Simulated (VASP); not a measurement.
Input of a VASP 6.6.1 run:

Contents of POSCAR:

```
CdAg
1.0
    3.3299988878      0.0000000000      0.0000000000
    0.0000000000      3.3299988878      0.0000000000
    0.0000000000      0.0000000000      3.3299988878
Cd Ag
1 1
Direct
    0.5000000000      0.5000000000      0.5000000000
    0.0000000000      0.0000000000      0.0000000000
```

File INCAR.step1:

```
SYSTEM = CdAg
PREC = Accurate ; ENCUT = 550
ISMEAR = 0 ; SIGMA = 0.05
LREAL = .FALSE. ; LASPH = .TRUE.
NELM = 120 ; NBANDS = 18
GGA = PE ; ALGO = Normal
EDIFF = 1E-5 ; LWAVE = .TRUE.
LCHARG = .FALSE. ; GGA_COMPAT = .FALSE.
```

The input INCAR.step2:

```
SYSTEM = CdAg
PREC = Accurate ; ENCUT = 550
EDIFF = 1E-6 ; ISMEAR = 0
SIGMA = 0.05 ; LREAL = .FALSE.
LASPH = .TRUE. ; NELM = 120
ALGO = Normal ; ISIF = 2
LWAVE = .FALSE. ; LCHARG = .FALSE.
METAGGA = R2SCAN ; LMIXTAU = .TRUE.
IVDW = 13 ; VDW_S6 = 1.0
VDW_S8 = 0.6018749 ; VDW_A1 = 0.51559235
VDW_A2 = 5.77342911 ; NBANDS = 18
ISTART = 1 ; GGA_COMPAT = .FALSE.
```

File KPOINTS:

```
Automatic mesh
0
G
  10 10 10
  0 0 0
```

Potentials or basis: VASP PAW PBE potentials, release 64 (Cd, Ag).

Command:

```bash
$ cat potpaw_PBE.64/Cd/POTCAR potpaw_PBE.64/Ag/POTCAR > POTCAR
$ cp INCAR.step1 INCAR
$ mpirun -np 1 vasp_std > vasp.out
$ cp INCAR.step2 INCAR
$ mpirun -np 1 vasp_std > vasp.out
```

Problem. What does it give for the pressure?

Solution. 0.2 GPa.

Problem. What does it give for the dispersion energy per atom?

Solution. -0.173 eV.

Caveat: the PAW data sets were made with another functional, which shifts forces and pressure a little.

Timing: the r2SCAN+D4 single point behind this (2 atoms in its input) needed 97 s on one MPI rank of Intel Xeon 8481C. The host was shared, so the time is rough.
